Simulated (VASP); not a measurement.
# TiSn3O8: single point with PBEsol

The system is TiSn3O8.

```
Ti Sn O
1.0
     3.37561   -3.38115    0.00000
     3.37561    3.38115    0.00000
     0.00000    0.00000    6.36068
Ti Sn O
1 3 8
Direct
  0.50000 0.50000 0.00000
  0.50000 0.50000 0.50000
  0.00000 0.00000 0.75468
  0.00000 0.00000 0.24532
  0.20305 0.20305 0.00000
  0.19378 0.19378 0.50000
  0.79695 0.79695 0.00000
  0.80622 0.80622 0.50000
  0.68963 0.31037 0.76164
  0.68963 0.31037 0.23836
  0.31037 0.68963 0.76164
  0.31037 0.68963 0.23836
```

| Property | Result |
| --- | --- |
| Program | VASP 6.6.1 |
| Task | single point |
| Functional | PBEsol |
| Potentials or basis | VASP PAW PBE potentials, release 64 (Ti_sv, Sn_d, O) |
| Cutoff | 520 eV |
| k mesh | 6 × 6 × 4 |
| Occupations | gaussian, width 0.02 eV |
| Spin | no spin polarisation |

```yaml
Pressure: -5.4 GPa
Largest_force: 0.059 eV/Å
Band_gap_on_the_k_mesh: 1.66 eV (least direct gap 1.76 eV)
```

Forces on the atoms (eV/Å):
```
Ti   0.000  0.000  0.000
Sn   0.000  0.000  0.000
Sn   0.000  0.000  0.011
Sn   0.000  0.000 -0.011
O   -0.022  0.000  0.000
O   -0.039  0.000  0.000
O    0.022  0.000  0.000
O    0.039  0.000  0.000
O    0.000  0.056  0.016
O    0.000  0.056 -0.016
O    0.000 -0.056  0.016
O    0.000 -0.056 -0.016
```

Stress tensor (GPa, compression positive):
```
-5.28  0.00  0.00
 0.00 -5.14  0.00
 0.00  0.00 -5.86
```

Levels at points of the mesh, in eV from the valence-band top:
```tsv
k point	band 48	band 49	band 50	band 51	band 52	band 53	band 54	band 55
(0.00, 0.00, 0.00)	-1.24	-0.70	-0.67	0.00	1.76	2.10	3.06	3.18
(0.50, 0.00, 0.00)	-1.03	-0.79	-0.64	-0.60	2.20	2.83	2.87	4.12
(0.50, 0.50, 0.00)	-0.97	-0.85	-0.79	-0.78	1.66	2.86	3.09	3.13
(0.00, 0.00, 0.50)	-0.67	-0.65	-0.64	-0.36	2.36	3.03	3.12	3.37
(0.50, 0.00, 0.50)	-1.12	-0.82	-0.71	-0.70	2.55	2.63	2.94	4.19
(0.50, 0.50, 0.50)	-0.84	-0.82	-0.77	-0.76	2.55	2.67	3.11	3.53
```

Wall time 7.5 min on 1 thread of Oxide Virtual Turin-like Processor, on a shared host, peak memory 0.38 GiB.

Caveat: the cell stands under tension; the PAW data sets were made with another functional, which shifts forces and pressure a little; spin-orbit coupling is left out, which moves the levels of the heavy elements. A k mesh can miss the band edges.
